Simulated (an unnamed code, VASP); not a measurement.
**B5P: VASP beside the unnamed code**

Contents of INCAR:

```
SYSTEM = B5P
PREC = Accurate
ENCUT = 500
EDIFF = 1E-7
ISMEAR = 0
SIGMA = 0.2
LREAL = .FALSE.
LASPH = .TRUE.
NELM = 120
ALGO = Normal
ISIF = 3
LWAVE = .FALSE.
LCHARG = .FALSE.
GGA = PE
IBRION = 2
NSW = 36
EDIFFG = -0.08
GGA_COMPAT = .FALSE.
NELMIN = 4
```

Contents of KPOINTS:

```
regular mesh
0
G
  4 4 4
  0 0 0
```

The input POSCAR:

```
B5P
1.0
    3.7670021700      0.0000000000      0.0000000000
    0.0000000000      3.7670021700      0.0000000000
    0.0000000000      0.0000000000      4.1581647400
B P
5 1
Direct
    0.6689882600      0.0000000000      0.4267934800
    0.3310117400      0.0000000000      0.4267934800
    0.0000000000      0.6689882600      0.4267934800
    0.0000000000      0.3310117400      0.4267934800
    0.0000000000      0.0000000000      0.0652675000
    0.0000000000      0.0000000000      0.4652496100
```

Input for the unnamed code:

```yaml
crystal:
  lattice:
    - [3.76700217, 0.0, 0.0]
    - [0.0, 3.76700217, 0.0]
    - [0.0, 0.0, 4.15816474]
  atoms:
    - { symbol: B, position: [0.66898826, 0.0, 0.42679348] }
    - { symbol: B, position: [0.33101174, 0.0, 0.42679348] }
    - { symbol: B, position: [0.0, 0.66898826, 0.42679348] }
    - { symbol: B, position: [0.0, 0.33101174, 0.42679348] }
    - { symbol: B, position: [0.0, 0.0, 0.0652675] }
    - { symbol: P, position: [0.0, 0.0, 0.46524961] }
basis:
  ecutwfc: 420
kpoints:
  mp_grid: { grid: [4, 4, 4] }
hamiltonian:
  xc: pbe
scf:
  occupations: { method: gaussian, width: 0.2 }
  lower_state_search: "off"
output:
  forces: true
  stress: true
  eigenvalues: true
relax:
  adjacent_minimum: "off"
  f_tol: 0.08
  max_steps: 16
  cell: { stress_tol: 0.8 }
```

Alike in both runs: task relaxation of cell and atoms; functional PBE; k mesh 4 × 4 × 4; occupations gaussian, width 0.2 eV; no spin polarisation.

|  | VASP | unnamed code |
| --- | --- | --- |
| version | VASP 6.6.1 | unnamed code |
| potentials or method | VASP PAW PBE potentials, release 64 (B, P), cutoff 500 eV | scalar-relativistic, plane waves, PAW |
| valence electrons in the cell | 20 | 20 |

```tsv
	VASP	unnamed code	unnamed code less VASP
gap on the k mesh at the Fermi level, each at its own relaxed structure (eV)	0.92	0.89	-0.026
relaxed volume (Å³/atom)	13.49	13.48	-0.011
relaxed cell length with the largest relative difference (Å)	4.406	4.416	+0.0100
```

Noted on VASP's run: the volume moved by over 15 %.

Run times:

|  | VASP | unnamed code |
| --- | --- | --- |
| wall time | not given | 55 s |
| run on | 1 core | 1 thread |
| processor | Intel Xeon Platinum 8488C (Sapphire Rapids) | Intel Xeon at 2.5 GHz (Skylake/Cascade Lake) |
| launch command | `mpirun -np 1 vasp_std > vasp.out` | `dft run input.yaml --threads 1 --pin off --max-ram 2560MiB --backend cpu --events-out ev --progress --plain --runs-dir out` |

Each time is that of a single run on a host shared with other jobs, which can slow it. The unnamed code's time covers its whole relaxation, of 14 steps. The unnamed code was a development build.
